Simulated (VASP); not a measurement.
# SnSeS in VASP: electric field gradients with PBE

Aim: the electric field gradients of SnSeS with PBE.

Program: VASP 6.6.1. These are calculated values, not measurements. Logs are shortened: lines on timing, memory, paths and dates and some standing lists are left out, and cuts for length are marked.

## Step 1: The cell of the first run

The cell holds a slab with vacuum, 3 atoms: a = 3.705 Å, b = 3.705 Å, c = 19.340 Å, α = 90.00°, β = 90.00°, γ = 120.00°.

## Step 2: Electric field gradients, PBE

INCAR reads:

```
SYSTEM = SnSeS
ALGO = Normal ; DIPOL = 0.5 0.5 0.501
EDIFF = 1E-8 ; ENCUT = 400
GGA = PE ; GGA_COMPAT = .FALSE.
IDIPOL = 3 ; ISIF = 2
ISMEAR = -1 ; LASPH = .TRUE.
LCHARG = .FALSE. ; LDIPOL = .TRUE.
LEFG = .TRUE. ; LREAL = .FALSE.
LWAVE = .FALSE. ; NBANDS = 20
NELM = 120 ; NELMDL = -8
PREC = Accurate ; SIGMA = 0.05
```

KPOINTS reads:

```
k-points
0
G
  9 9 1
  0 0 0
```

POSCAR reads:

```
SnSeS
1.0
    3.7052315074      0.0000000000      0.0000000000
   -1.8526157537      3.2088246123      0.0000000000
    0.0000000000      0.0000000000     19.3400000000
Sn S Se
1 1 1
Direct
    0.0000000000      0.0000000000      0.5042317695
    0.3333333333      0.6666666667      0.5863491982
    0.3333333333      0.6666666667      0.4136508018
```

Potentials or basis: VASP PAW PBE potentials, release 64 (Sn_d, S, Se).

The run is started by

```bash
$ cat potpaw_PBE.64/Sn_d/POTCAR potpaw_PBE.64/S/POTCAR potpaw_PBE.64/Se/POTCAR > POTCAR
$ mpirun -np 1 vasp_std > vasp.out
```

OUTCAR:

```text
SYSTEM = SnSeS
   EDIFF = 1E-8
   ENCUT = 400
   GGA = PE
   ISIF = 2
   ISMEAR = -1
   LASPH = .TRUE.
   LREAL = .FALSE.
   NELM = 120
   NELMDL = -8
   PREC = Accurate

 ion  position               nearest neighbor table
   1  0.000  0.000  0.504-   2 2.66   2 2.66   2 2.66   3 2.76   3 2.76   3 2.76
   2  0.333  0.667  0.586-   1 2.66   1 2.66   1 2.66
   3  0.333  0.667  0.414-   1 2.76   1 2.76   1 2.76

  LATTYP: Found a hexagonal cell.
 ALAT       =     3.7052315074
 C/A-ratio  =     5.2196468591

  Lattice vectors:

 A1 = (   3.7052315074,   0.0000000000,   0.0000000000)
 A2 = (  -1.8526157537,   3.2088246123,   0.0000000000)
 A3 = (   0.0000000000,   0.0000000000,  19.3400000000)

Analysis of symmetry for initial positions (statically):
=====================================================================
 Subroutine PRICEL returns:
 Original cell was already a primitive cell.

 Routine SETGRP: Setting up the symmetry group for a
 hexagonal supercell.

 Subroutine GETGRP returns: Found  6 space group operations
 (whereof  6 operations were pure point group operations)
 out of a pool of 24 trial point group operations.

The static configuration has the point symmetry C_3v.

Analysis of symmetry for dynamics (positions and initial velocities):
=====================================================================
 Subroutine PRICEL returns:
 Original cell was already a primitive cell.

 Routine SETGRP: Setting up the symmetry group for a
 hexagonal supercell.

 Subroutine GETGRP returns: Found  6 space group operations
 (whereof  6 operations were pure point group operations)
 out of a pool of 24 trial point group operations.

The dynamic configuration has the point symmetry C_3v.

 Subroutine INISYM returns: Found  6 space group operations
 (whereof  6 operations are pure point group operations),
 and found     1 'primitive' translations

----------------------------------------------------------------------------------------

                                     Primitive cell

  volume of cell :     229.9417

  direct lattice vectors                    reciprocal lattice vectors
     3.705231507  0.000000000  0.000000000     0.269888669  0.155820296  0.000000000
    -1.852615754  3.208824612  0.000000000     0.000000000  0.311640591  0.000000000
     0.000000000  0.000000000 19.340000000     0.000000000  0.000000000  0.051706308

  length of vectors
     3.705231507  3.705231507 19.340000000     0.311640591  0.311640591  0.051706308

  position of ions in fractional coordinates (direct lattice)
     0.000000000  0.000000000  0.504231770
     0.333333333  0.666666667  0.586349198
     0.333333333  0.666666667  0.413650802

  ion indices of the primitive-cell ions
   primitive index   ion index
                 1           1
                 2           2
                 3           3

----------------------------------------------------------------------------------------

 KPOINTS: k-points

Automatic generation of k-mesh.
 Grid dimensions read from file:
 generate k-points for:    9    9    1

 Generating k-lattice:

  Cartesian coordinates                     Fractional coordinates (reciprocal lattice)
     0.029987630  0.017313366  0.000000000     0.111111111  0.000000000  0.000000000
     0.000000000  0.034626732  0.000000000     0.000000000  0.111111111  0.000000000
     0.000000000  0.000000000  0.051706308     0.000000000  0.000000000  1.000000000

  Length of vectors
     0.034626732  0.034626732  0.051706308

  Shift w.r.t. Gamma in fractional coordinates (k-lattice)
     0.000000000  0.000000000  0.000000000

 Subroutine IBZKPT returns following result:
 ===========================================

 Found     12 irreducible k-points:

 Following reciprocal coordinates:
            Coordinates               Weight
  0.000000  0.000000  0.000000      1.000000
  0.111111  0.000000  0.000000      6.000000
  0.222222  0.000000  0.000000      6.000000
  0.333333  0.000000  0.000000      6.000000
  0.444444  0.000000  0.000000      6.000000
  0.111111  0.111111  0.000000      6.000000
  0.222222  0.111111  0.000000     12.000000
  0.333333  0.111111  0.000000     12.000000
  0.444444  0.111111  0.000000      6.000000
  0.222222  0.222222  0.000000      6.000000
  0.333333  0.222222  0.000000     12.000000
  0.333333  0.333333  0.000000      2.000000
   k-points           NKPTS =     12   k-points in BZ     NKDIM =     12   number of bands    NBANDS=     20
   number of dos      NEDOS =    301   number of ions     NIONS =      3
   total plane-waves  NPLWV =  72576
   dimension x,y,z NGX =    24 NGY =   24 NGZ =  126
   dimension x,y,z NGXF=    48 NGYF=   48 NGZF=  252
   ions per type =               1   1   1
   NGX,Y,Z   is equivalent  to a cutoff of  10.77, 10.77, 10.83 a.u.
   NGXF,Y,Z  is equivalent  to a cutoff of  21.54, 21.54, 21.66 a.u.
 SYSTEM =  SnSeS
   PREC   = accura    normal or accurate (medium, high low for compatibility)
   ISTART =      0    job   : 0-new  1-cont  2-samecut
   ICHARG =      2    charge: 1-file 2-atom 10-const
   ISPIN  =      1    spin polarized calculation?
   LNONCOLLINEAR =      F non collinear calculations
   LSORBIT =      F    spin-orbit coupling
   LASPH  =      T    aspherical Exc in radial PAW
   ENCUT  =  400.0 eV  29.40 Ry    5.42 a.u.   6.04  6.04 31.54*2*pi/ulx,y,z
   NELM   =    120;   NELMIN=  2; NELMDL= -8     # of ELM steps
   EDIFF  = 0.1E-07   stopping-criterion for ELM
   LREAL  =      F    real-space projection
   EDIFFG = 0.1E-06   stopping-criterion for IOM
   NSW    =      0    number of steps for IOM
   IBRION =     -1    ionic relax: 0-MD 1-quasi-New 2-CG
   NFREE  =      0    steps in history (QN), initial steepest desc. (CG)
   ISIF   =      2    stress and relaxation
   ISYM   =      2    0-nonsym 1-usesym 2-fastsym
   POTIM  = 0.5000    time-step for ionic-motion
   TEBEG  =    0.0;   TEEND  =   0.0 temperature during run
   PSTRESS=    0.0 pullay stress
   NELECT =      26.0000    total number of electrons
   NUPDOWN=      -1.0000    fix difference up-down
   EMIN   =  10.00;   EMAX   =-10.00  energy-range for DOS
   EFERMI =   0.00;   METHOD = LEGACY
   ISMEAR =    -1;   SIGMA  =   0.05  broadening in eV -4-tet -1-fermi 0-gaus
   EFERMI_NEDOS =   21; number of points for ismear=-14 and -15
   IALGO  =     38    algorithm
   IMIX   =      4    mixing-type and parameters
     AMIX     =   0.40;   BMIX     =  1.00
     AMIX_MAG =   1.60;   BMIX_MAG =  1.00
  volume/ion in A,a.u.               =      76.65       517.24
  Fermi-wavevector in a.u.,A,eV,Ry     =   0.791638  1.495979  8.526647  0.626691
  Thomas-Fermi vector in A             =   1.897218
   LORBIT       =      0    0 simple, 1 ext, 2 COOP (PROOUT), +10 PAW based schemes
   GGA     = PE    functional components
   LHFCALC =     F    Hartree Fock is set to
   AEXX    =    0.0000 exact exchange contribution
   IVDW    =     0    specifies the selected vdW correction
   LEPSILON=     F    determine dielectric tensor
   LRPA    =     F    only Hartree local field effects (RPA)
 non-spin polarized calculation
  energy-cutoff  :      400.00
  volume of cell :      229.94
 maximum number of plane-waves:      4236
   NGX = 13   NGY = 13   NGZ = 63

 dipolmoment           0.000000      0.000000     -0.001500 electrons x Angstroem

 number of electron      26.0000017 magnetization

 dipolmoment           0.000000      0.000000      0.022668 electrons x Angstroem

 Free energy of the ion-electron system (eV)
  ---------------------------------------------------
  ext. energy  EPLUGINS =         0.00000000
  ---------------------------------------------------
  free energy    TOTEN  =       -11.68534094 eV

  energy without entropy =      -11.68256159  energy(sigma->0) =      -11.68395127

 E-fermi :  -2.2920     XC(G=0):  -3.6024

 val. band max:       -2.3943474134   @ k =   0.0000   0.0000   0.0000
 cond. band min:      -2.1431971463   @ k =   0.4444   0.0000   0.0000
 fundamental gap:      0.2511502671
 Fermi energy:        -2.2920102440

 k-point     1 :       0.0000    0.0000    0.0000
  band No.  band energies     occupation
      1     -24.1987      2.00000
      2     -24.1987      2.00000
      3     -24.1136      2.00000
      4     -24.1038      2.00000
      5     -24.1038      2.00000
      6     -16.3098      2.00000
[... 12 lines left out ...]
     19       3.3140      0.00000
     20       3.8841      0.00000

 k-point     2 :       0.1111    0.0000    0.0000
  band No.  band energies     occupation
      1     -24.2008      2.00000
      2     -24.1913      2.00000
      3     -24.1106      2.00000
      4     -24.1090      2.00000
      5     -24.1049      2.00000
      6     -16.1851      2.00000
[... 12 lines left out ...]
     19       3.4619      0.00000
     20       4.0588      0.00000

 k-point     3 :       0.2222    0.0000    0.0000
  band No.  band energies     occupation
      1     -24.2069      2.00000
      2     -24.1725      2.00000
      3     -24.1268      2.00000
      4     -24.1079      2.00000
      5     -24.0978      2.00000
      6     -15.8334      2.00000
[... 12 lines left out ...]
     19       3.8279      0.00000
     20       4.4688      0.00000

 k-point     4 :       0.3333    0.0000    0.0000
  band No.  band energies     occupation
      1     -24.2147      2.00000
      2     -24.1510      2.00000
      3     -24.1451      2.00000
      4     -24.1113      2.00000
      5     -24.0841      2.00000
      6     -15.3440      2.00000
[... 153 lines left out ...]
 k-point    11 :       0.3333    0.2222    0.0000
  band No.  band energies     occupation
      1     -24.1975      2.00000
      2     -24.1534      2.00000
      3     -24.1521      2.00000
      4     -24.1237      2.00000
      5     -24.0747      2.00000
      6     -14.7657      2.00000
[... 12 lines left out ...]
     19       5.4958      0.00000
     20       6.2991      0.00000

 k-point    12 :       0.3333    0.3333    0.0000
  band No.  band energies     occupation
      1     -24.1856      2.00000
      2     -24.1606      2.00000
      3     -24.1515      2.00000
      4     -24.1287      2.00000
      5     -24.0743      2.00000
      6     -14.6447      2.00000
[... 12 lines left out ...]
     19       5.9406      0.00000
     20       6.0851      0.00000

------------------------ aborting loop because EDIFF is reached ----------------------------------------

 vacuum level on the upper side and lower side of the slab       (xc-potential included)         0.136        -0.199

  FORCE on cell =-STRESS in cart. coord.  units (eV):
  Direction    XX          YY          ZZ          XY          YZ          ZX
  --------------------------------------------------------------------------------------
  -------------------------------------------------------------------------------------
  Total        0.0003724      0.0003724     -0.0242321      0.0000000     -0.0000000     -0.0000000
  in kB        0.0025949      0.0025949     -0.1688433      0.0000000     -0.0000000     -0.0000000
  external PRESSURE =      -0.0545512 kB  Pullay stress =       0.0000000 kB

 VOLUME and BASIS-vectors are now :
 -----------------------------------------------------------------------------
  energy-cutoff  :      400.00
  volume of cell :      229.94
      direct lattice vectors                 reciprocal lattice vectors
     3.705231507  0.000000000  0.000000000     0.269888669  0.155820296  0.000000000
    -1.852615754  3.208824612  0.000000000     0.000000000  0.311640591  0.000000000
     0.000000000  0.000000000 19.340000000     0.000000000  0.000000000  0.051706308

 POSITION                                       TOTAL-FORCE (eV/Angst)
 -----------------------------------------------------------------------------------
      0.00000      0.00000      9.75184        -0.000000      0.000000      0.013370
     -0.00000      2.13922     11.33999         0.000000     -0.000000     -0.006323
     -0.00000      2.13922      8.00001         0.000000     -0.000000     -0.007047
 -----------------------------------------------------------------------------------
    total drift:                                0.000000     -0.000000      0.000055

  FREE ENERGIE OF THE ION-ELECTRON SYSTEM (eV)
  ---------------------------------------------------
  free  energy   TOTEN  =       -11.6853409403 eV

  energy  without entropy=      -11.6825615905  energy(sigma->0) =      -11.68395127

 Electric field gradients (V/A^2)
---------------------------------------------------------------------
 ion       V_xx      V_yy      V_zz      V_xy      V_xz      V_yz
---------------------------------------------------------------------
   1      23.096    23.094   -46.190    -0.001     0.000    -0.000
   2      39.081    39.082   -78.163     0.001     0.000    -0.000
   3      37.960    37.960   -75.920    -0.000    -0.000     0.000
---------------------------------------------------------------------

 Electric field gradients after diagonalization (V/A^2)
 (convention: |V_zz| > |V_xx| > |V_yy|)
----------------------------------------------------------------------
 ion       V_xx      V_yy      V_zz     asymmetry (V_yy - V_xx)/ V_zz
----------------------------------------------------------------------
   1      23.096    23.093   -46.190       0.000
   2      39.083    39.080   -78.163       0.000
   3      37.960    37.960   -75.920       0.000
----------------------------------------------------------------------

           NMR quadrupolar parameters

 Cq : quadrupolar parameter    Cq=e*Q*V_zz/h
 eta: asymmetry parameters     (V_yy - V_xx)/ V_zz
 Q  : nuclear electric quadrupole moment in mb (millibarn)
----------------------------------------------------------------------
 ion       Cq(MHz)       eta       Q (mb)
----------------------------------------------------------------------
   1      -0.112       0.000       1.000
   2      -0.189       0.000       1.000
   3      -0.184       0.000       1.000
----------------------------------------------------------------------

 vacuum level on the upper side and lower side of the slab         3.560         3.212
```

Wall time 1.8 min (1 thread of Intel Xeon 8481C, shared host); peak memory 0.27 GiB.

What came out:

* Free energy: -11.6853 eV
* Largest force: 0.013 eV/Å
* Band gap on the k mesh: 0.25 eV (least direct gap 0.56 eV)
* Largest electric field gradient by atom: Sn -46.2; S -78.2; Se -75.9 V/Å²

Forces in eV/Å, atoms in the order of the input:
```
Sn   0.000  0.000  0.013
S    0.000  0.000 -0.006
Se   0.000  0.000 -0.007
```

Electric field gradients, principal values (V/Å²):
| atom | least | middle | greatest (by size) |
| --- | --- | --- | --- |
| 1 Sn | 23.093 | 23.096 | -46.190 |
| 2 S | 39.080 | 39.083 | -78.163 |
| 3 Se | 37.960 | 37.960 | -75.920 |

Caveat: semilocal functionals underestimate gaps, and a narrow one can read as zero; without QUAD_EFG the Cq values of the log hold for a quadrupole moment of 1 mb, not for the nuclei; spin-orbit coupling is left out, which moves the levels of the heavy elements.
